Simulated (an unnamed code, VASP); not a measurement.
# Co in VASP and in the unnamed code

```
Co
1.0
     2.49304    0.00000    0.00000
     0.00000    4.03693    0.00000
     0.00000    0.00000   24.63700
Co
4
Direct
  0.00000 0.75000 0.44648
  0.50000 0.25000 0.46939
  0.50000 0.75000 0.53061
  0.00000 0.25000 0.55352
```

Alike in both runs: task single point; functional PBE; k mesh 15 × 9 × 1; occupations fermi-dirac, width 0.1 eV; collinear spin.

|  | VASP | unnamed code |
| --- | --- | --- |
| version | VASP 6.6.1 | unnamed code |
| potentials or method | VASP PAW PBE potentials, release 64 (Co), cutoff 520 eV | all-electron LAPW, scalar-relativistic |

|  | VASP | unnamed code | unnamed code less VASP |
| --- | --- | --- | --- |
| rms of the force components (eV/Å) | 0.016 | 0.002 | -0.0136 |
| net moment per atom (μB) | 1.76 | 1.77 | +0.011 |
| size of the moment on the site where the two differ most (μB) | 1.71 | 1.76 | +0.051 |

Site moments also hang on the region over which each program counts them. Atom by atom the forces differ by 0.014 eV/Å (rms over components). The unnamed code ran all-electron here, and VASP with PAW potentials.

Cost of the runs:

- unnamed code: 5.8 min of wall time on 2 threads of an Arm Neoverse V2, started by `dft run input.yaml --threads 2 --pin off --max-ram 6144MiB --backend cpu --events-out ev --progress --plain --runs-dir out`.

Each run was timed once on a shared host, so it is rough. A time includes anything else that the run computed. The unnamed code was a development build. These times show the scale of the cost.
